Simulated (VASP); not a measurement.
# TaN (P-6m2) in VASP: notebook

Runs on TaN. Level: LDA. Tasks: single point, relaxation of cell and atoms.

All numbers are computed with VASP 6.6.1; they aren't measurements. Logs are shortened: lines on timing, memory, paths and dates and some standing lists are left out, and cuts for length are marked.

### 1 The cell of the first run

Symmetry: P-6m2, No. 187, hexagonal system. The conventional cell has a = 2.847 Å, b = 2.847 Å, c = 2.803 Å, α = 90.00°, β = 90.00°, γ = 120.00°. Ta (site symmetry -6m2) has 6 N at 2.16 Å and 8 Ta at 2.80 to 2.85 Å within 2.9 Å. Within 2.9 Å of N (site symmetry -6m2) lie 6 Ta at 2.16 Å and 8 N at 2.80 to 2.85 Å.

### 2 Single point, LDA

INCAR reads:

```
SYSTEM = TaN
PREC     = Accurate       ! precision mode
ENCUT    = 600            ! plane-wave cutoff, eV
EDIFF    = 1E-6           ! SCF threshold, eV
ISMEAR   = -1             ! smearing method
SIGMA    = 0.15           ! smearing width, eV
LREAL    = .False.        ! projectors in reciprocal space
LASPH    = .True.         ! aspherical terms in the spheres
NELM     = 120            ! most SCF steps
ALGO     = Normal         ! electronic algorithm
ISIF     = 2              ! what is computed and relaxed
LWAVE    = .False.        ! write WAVECAR
LCHARG   = .False.        ! write CHGCAR
GGA      = CA             ! functional
NBANDS   = 15             ! bands
GGA_COMPAT= .False.
```

KPOINTS reads:

```
Automatic mesh
0
Gamma
  18 18 14
  0 0 0
```

POSCAR reads:

```
TaN
1.0
    2.8473548168      0.0000000000      0.0000000000
   -1.4236774084      2.4658816049      0.0000000000
    0.0000000000      0.0000000000      2.8034361301
Ta N
1 1
Direct
    0.3333333333      0.6666666667      0.5000000000
    0.0000000000      0.0000000000      0.0000000000
```

Potentials or basis: VASP PAW LDA potentials, release 64 (Ta_pv, N).

On the command line:

```console
> cat potpaw_LDA.64/Ta_pv/POTCAR potpaw_LDA.64/N/POTCAR > POTCAR
> mpirun -np 1 vasp_std > vasp.out
```

OUTCAR:

```text
SYSTEM = TaN
   PREC = Accurate
   ENCUT = 600
   EDIFF = 1E-6
   ISMEAR = -1
   LREAL = .False.
   LASPH = .True.
   NELM = 120
   ISIF = 2
   GGA = CA

 ion  position               nearest neighbor table
   1  0.333  0.667  0.500-   2 2.16   2 2.16   2 2.16   2 2.16   2 2.16   2 2.16
   2  0.000  0.000  0.000-   1 2.16   1 2.16   1 2.16   1 2.16   1 2.16   1 2.16

  LATTYP: Found a hexagonal cell.
 ALAT       =     2.8473548168
 C/A-ratio  =     0.9845756186

  Lattice vectors:

 A1 = (   2.8473548168,   0.0000000000,   0.0000000000)
 A2 = (  -1.4236774084,   2.4658816049,   0.0000000000)
 A3 = (   0.0000000000,   0.0000000000,   2.8034361301)

Analysis of symmetry for initial positions (statically):
=====================================================================
 Subroutine PRICEL returns:
 Original cell was already a primitive cell.

 Routine SETGRP: Setting up the symmetry group for a
 hexagonal supercell.

 Subroutine GETGRP returns: Found 12 space group operations
 (whereof 12 operations were pure point group operations)
 out of a pool of 24 trial point group operations.

The static configuration has the point symmetry D_3h.

Analysis of symmetry for dynamics (positions and initial velocities):
=====================================================================
 Subroutine PRICEL returns:
 Original cell was already a primitive cell.

 Routine SETGRP: Setting up the symmetry group for a
 hexagonal supercell.

 Subroutine GETGRP returns: Found 12 space group operations
 (whereof 12 operations were pure point group operations)
 out of a pool of 24 trial point group operations.

The dynamic configuration has the point symmetry D_3h.

 Subroutine INISYM returns: Found 12 space group operations
 (whereof 12 operations are pure point group operations),
 and found     1 'primitive' translations

----------------------------------------------------------------------------------------

                                     Primitive cell

  volume of cell :      19.6836

  direct lattice vectors                    reciprocal lattice vectors
     2.847354817  0.000000000  0.000000000     0.351203157  0.202767237  0.000000000
    -1.423677408  2.465881605  0.000000000     0.000000000  0.405534474  0.000000000
     0.000000000  0.000000000  2.803436130     0.000000000  0.000000000  0.356705112

  length of vectors
     2.847354817  2.847354817  2.803436130     0.405534474  0.405534474  0.356705112

  position of ions in fractional coordinates (direct lattice)
     0.333333333  0.666666667  0.500000000
     0.000000000  0.000000000  0.000000000

  ion indices of the primitive-cell ions
   primitive index   ion index
                 1           1
                 2           2

----------------------------------------------------------------------------------------

 KPOINTS: Automatic mesh

Automatic generation of k-mesh.
 Grid dimensions read from file:
 generate k-points for:   18   18   14

 Generating k-lattice:

  Cartesian coordinates                     Fractional coordinates (reciprocal lattice)
     0.019511286  0.011264847  0.000000000     0.055555556  0.000000000  0.000000000
     0.000000000  0.022529693  0.000000000     0.000000000  0.055555556  0.000000000
     0.000000000  0.000000000  0.025478937     0.000000000  0.000000000  0.071428571

  Length of vectors
     0.022529693  0.022529693  0.025478937

  Shift w.r.t. Gamma in fractional coordinates (k-lattice)
     0.000000000  0.000000000  0.000000000

 Subroutine IBZKPT returns following result:
 ===========================================

 Found    296 irreducible k-points:

 Following reciprocal coordinates:
            Coordinates               Weight
  0.000000  0.000000  0.000000      1.000000
  0.055556  0.000000  0.000000      6.000000
  0.111111  0.000000  0.000000      6.000000
  0.166667  0.000000  0.000000      6.000000
  0.222222  0.000000  0.000000      6.000000
  0.277778  0.000000  0.000000      6.000000
[... 16 lines left out ...]
  0.333333  0.111111  0.000000     12.000000
  0.388889  0.111111  0.000000     12.000000
 [... further k-points ...]
   k-points           NKPTS =    296   k-points in BZ     NKDIM =    296   number of bands    NBANDS=     15
   number of dos      NEDOS =    301   number of ions     NIONS =      2
   total plane-waves  NPLWV =  13824
   dimension x,y,z NGX =    24 NGY =   24 NGZ =   24
   dimension x,y,z NGXF=    48 NGYF=   48 NGZF=   48
   ions per type =               1   1
   NGX,Y,Z   is equivalent  to a cutoff of  14.01, 14.01, 14.23 a.u.
   NGXF,Y,Z  is equivalent  to a cutoff of  28.03, 28.03, 28.46 a.u.
 SYSTEM =  TaN
   PREC   = accura    normal or accurate (medium, high low for compatibility)
   ISTART =      0    job   : 0-new  1-cont  2-samecut
   ICHARG =      2    charge: 1-file 2-atom 10-const
   ISPIN  =      1    spin polarized calculation?
   LNONCOLLINEAR =      F non collinear calculations
   LSORBIT =      F    spin-orbit coupling
   LASPH  =      T    aspherical Exc in radial PAW
   ENCUT  =  600.0 eV  44.10 Ry    6.64 a.u.   5.69  5.69  5.60*2*pi/ulx,y,z
   NELM   =    120;   NELMIN=  2; NELMDL= -5     # of ELM steps
   EDIFF  = 0.1E-05   stopping-criterion for ELM
   LREAL  =      F    real-space projection
   EDIFFG = 0.1E-04   stopping-criterion for IOM
   NSW    =      0    number of steps for IOM
   IBRION =     -1    ionic relax: 0-MD 1-quasi-New 2-CG
   NFREE  =      0    steps in history (QN), initial steepest desc. (CG)
   ISIF   =      2    stress and relaxation
   ISYM   =      2    0-nonsym 1-usesym 2-fastsym
   POTIM  = 0.5000    time-step for ionic-motion
   TEBEG  =    0.0;   TEEND  =   0.0 temperature during run
   PSTRESS=    0.0 pullay stress
   NELECT =      16.0000    total number of electrons
   NUPDOWN=      -1.0000    fix difference up-down
   EMIN   =  10.00;   EMAX   =-10.00  energy-range for DOS
   EFERMI =   0.00;   METHOD = LEGACY
   ISMEAR =    -1;   SIGMA  =   0.15  broadening in eV -4-tet -1-fermi 0-gaus
   EFERMI_NEDOS =   21; number of points for ismear=-14 and -15
   IALGO  =     38    algorithm
   IMIX   =      4    mixing-type and parameters
     AMIX     =   0.40;   BMIX     =  1.00
     AMIX_MAG =   1.60;   BMIX_MAG =  1.00
  volume/ion in A,a.u.               =       9.84        66.42
  Fermi-wavevector in a.u.,A,eV,Ry     =   1.527847  2.887213 31.760323  2.334318
  Thomas-Fermi vector in A             =   2.635687
   LORBIT       =      0    0 simple, 1 ext, 2 COOP (PROOUT), +10 PAW based schemes
   GGA     = CA    functional components
   LHFCALC =     F    Hartree Fock is set to
   AEXX    =    0.0000 exact exchange contribution
   IVDW    =     0    specifies the selected vdW correction
   LEPSILON=     F    determine dielectric tensor
   LRPA    =     F    only Hartree local field effects (RPA)
 non-spin polarized calculation
  energy-cutoff  :      600.00
  volume of cell :       19.68
 maximum number of plane-waves:       674
 NGX is ok and might be reduce to    24

 number of electron      15.9999999 magnetization

 Free energy of the ion-electron system (eV)
  ---------------------------------------------------
  ext. energy  EPLUGINS =         0.00000000
  ---------------------------------------------------
  free energy    TOTEN  =       -24.61674272 eV

  energy without entropy =      -24.60567581  energy(sigma->0) =      -24.61120927

 E-fermi :   9.1678     XC(G=0): -14.0763

 val. band max:        9.1081483503   @ k =   0.0556   0.0000   0.4286
 cond. band min:       9.1879291385   @ k =   0.0000   0.0000   0.3571
 fundamental gap:      0.0797807882
 Fermi energy:         9.1678231078

 k-point     1 :       0.0000    0.0000    0.0000
  band No.  band energies     occupation
      1     -25.2821      2.00000
      2     -24.9438      2.00000
      3     -24.9438      2.00000
      4      -9.1241      2.00000
      5       4.1745      2.00000
      6       4.1745      2.00000
      7       4.4521      2.00000
      8       6.1182      2.00000
      9      12.1992      0.00000
     10      13.1015      0.00000
     11      13.1015      0.00000
     12      13.5742      0.00000
     13      13.5742      0.00000
     14      21.8287      0.00000
     15      23.0227      0.00000

 k-point     2 :       0.0556    0.0000    0.0000
  band No.  band energies     occupation
      1     -25.2758      2.00000
      2     -24.9929      2.00000
      3     -24.9539      2.00000
      4      -9.0453      2.00000
      5       3.9481      2.00000
      6       4.2337      2.00000
      7       4.5808      2.00000
      8       6.0049      2.00000
      9      12.4595      0.00000
     10      12.9415      0.00000
     11      13.1101      0.00000
     12      13.5343      0.00000
     13      13.6751      0.00000
     14      21.8293      0.00000
     15      22.9966      0.00000

 k-point     3 :       0.1111    0.0000    0.0000
  band No.  band energies     occupation
      1     -25.2578      2.00000
      2     -25.1321      2.00000
      3     -24.9830      2.00000
      4      -8.8187      2.00000
      5       3.4393      2.00000
      6       4.4023      2.00000
      7       4.8575      2.00000
      8       5.6977      2.00000
      9      12.5156      0.00000
     10      13.1468      0.00000
     11      13.1575      0.00000
     12      13.4214      0.00000
     13      13.9353      0.00000
     14      21.8310      0.00000
     15      22.9320      0.00000
[... 343 lines left out ...]
 k-point    23 :       0.3333    0.1111    0.0000
  band No.  band energies     occupation
      1     -26.2095      2.00000
      2     -25.3353      2.00000
      3     -25.0882      2.00000
      4      -6.6235      2.00000
      5       0.7598      2.00000
      6       3.6563      2.00000
      7       4.7561      2.00000
      8       6.5633      2.00000
      9      11.7443      0.00000
     10      11.7981      0.00000
     11      14.6344      0.00000
     12      15.7317      0.00000
     13      17.9253      0.00000
     14      21.8376      0.00000
     15      23.5011      0.00000

 k-point    24 :       0.3889    0.1111    0.0000
  band No.  band energies     occupation
      1     -26.3087      2.00000
      2     -25.3713      2.00000
      3     -25.0706      2.00000
      4      -6.3768      2.00000
      5       0.5712      2.00000
      6       3.4938      2.00000
      7       4.5973      2.00000
      8       6.6297      2.00000
      9      11.5857      0.00000
     10      12.5796      0.00000
     11      14.3323      0.00000
     12      15.8077      0.00000
     13      18.8483      0.00000
     14      21.8178      0.00000
     15      22.5981      0.00000

 [... further k-points ...]
[... 5 lines left out ...]
  --------------------------------------------------------------------------------------
  -------------------------------------------------------------------------------------
  Total        3.3668834      3.3668834      3.4015768     -0.0000000      0.0000000      0.0000000
  in kB      274.0527589    274.0527589    276.8766820     -0.0000000      0.0000000      0.0000000
  external PRESSURE =     274.9940666 kB  Pullay stress =       0.0000000 kB

 VOLUME and BASIS-vectors are now :
 -----------------------------------------------------------------------------
  energy-cutoff  :      600.00
  volume of cell :       19.68
      direct lattice vectors                 reciprocal lattice vectors
     2.847354817  0.000000000  0.000000000     0.351203157  0.202767237  0.000000000
    -1.423677408  2.465881605  0.000000000     0.000000000  0.405534474  0.000000000
     0.000000000  0.000000000  2.803436130     0.000000000  0.000000000  0.356705112

 POSITION                                       TOTAL-FORCE (eV/Angst)
 -----------------------------------------------------------------------------------
     -0.00000      1.64392      1.40172         0.000000      0.000000      0.000000
      0.00000      0.00000      0.00000         0.000000     -0.000000      0.000000
 -----------------------------------------------------------------------------------
    total drift:                                0.000000     -0.000000     -0.000000

  FREE ENERGIE OF THE ION-ELECTRON SYSTEM (eV)
  ---------------------------------------------------
  free  energy   TOTEN  =       -24.6167427176 eV

  energy  without entropy=      -24.6056758142  energy(sigma->0) =      -24.61120927
```

Wall time 98 s (1 thread of Intel Xeon 8259CL, shared host); peak memory 0.22 GiB.

What came out:

* Free energy: -24.6167 eV
* Pressure: 27.5 GPa
* Band gap on the k mesh: zero (bands 8 and 9 overlap by 0.38 eV)

Levels at points of the mesh, in eV from the Fermi level:
| k point | band 6 | band 7 | band 8 | band 9 | band 10 | band 11 |
| --- | --- | --- | --- | --- | --- | --- |
| (0.00, 0.00, 0.00) | -4.99 | -4.72 | -3.05 | 3.03 | 3.93 | 3.93 |
| (0.50, 0.00, 0.00) | -5.75 | -3.94 | -3.33 | 3.24 | 4.56 | 5.64 |
| (0.00, 0.00, 0.50) | -4.10 | -4.10 | -0.21 | -0.21 | 2.60 | 3.51 |
| (0.50, 0.00, 0.50) | -6.53 | -6.26 | -0.14 | 4.81 | 6.03 | 6.82 |

Caveat: the cell stands under pressure; spin-orbit coupling is left out, which moves the levels of the heavy elements.

(Continued in part 2 of 2.)

The gap in the log of VASP goes by the Fermi energy; the results here count the filled bands.